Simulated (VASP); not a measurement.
Set up this calculation in VASP 6.6.1, as the native input.

```yaml
Task: single point
Functional: PBE
Potentials_or_basis: VASP PAW PBE potentials, release 64 (K_sv, Os)
Cutoff: 520 eV
k_mesh: 12 × 12 × 12
Occupations: gaussian, width 0.1 eV
Spin: no spin polarisation
Dipole_correction: no
Further_INCAR_settings: ALGO = Normal; EDIFF = 1e-07; NBANDS = 24
```

The structure of KOs3 lies in POSCAR:

```
KOs3
1.0
    0.0000000000      3.1889949716      3.1889949716
    3.1889949716      0.0000000000      3.1889949716
    3.1889949716      3.1889949716      0.0000000000
K Os
1 3
Direct
    0.0000000000      0.0000000000      0.0000000000
    0.5000000000      0.5000000000      0.5000000000
    0.7500000000      0.7500000000      0.7500000000
    0.2500000000      0.2500000000      0.2500000000
```

These files were run (other wordings do the same):

INCAR

```
SYSTEM = KOs3
  ALGO = Normal
  EDIFF = 1E-7
  ENCUT = 520
  GGA = PE
  ISIF = 2
  ISMEAR = 0
  LASPH = .TRUE.
  LCHARG = .FALSE.
  LREAL = .FALSE.
  LWAVE = .FALSE.
  NBANDS = 24
  NELM = 100
  PREC = Accurate
  SIGMA = 0.1
```

KPOINTS

```
k-points
0
G
  12 12 12
  0 0 0
```

Potentials or basis: VASP PAW PBE potentials, release 64 (K_sv, Os).

Command:

```sh
$ cat potpaw_PBE.64/K_sv/POTCAR potpaw_PBE.64/Os/POTCAR > POTCAR
$ mpirun -np 1 vasp_std > vasp.out
```

Results of the run:

* Pressure: 0.6 GPa
* Band gap on the k mesh: zero (an odd number of electrons rules out a gap without spin polarisation)

Caveat: spin-orbit coupling is left out, which moves the levels of the heavy elements.

Run time: 57 s on 1 thread of Intel(R) Xeon(R) 6975P-C (Granite Rapids), on a shared host, peak memory 0.26 GiB.
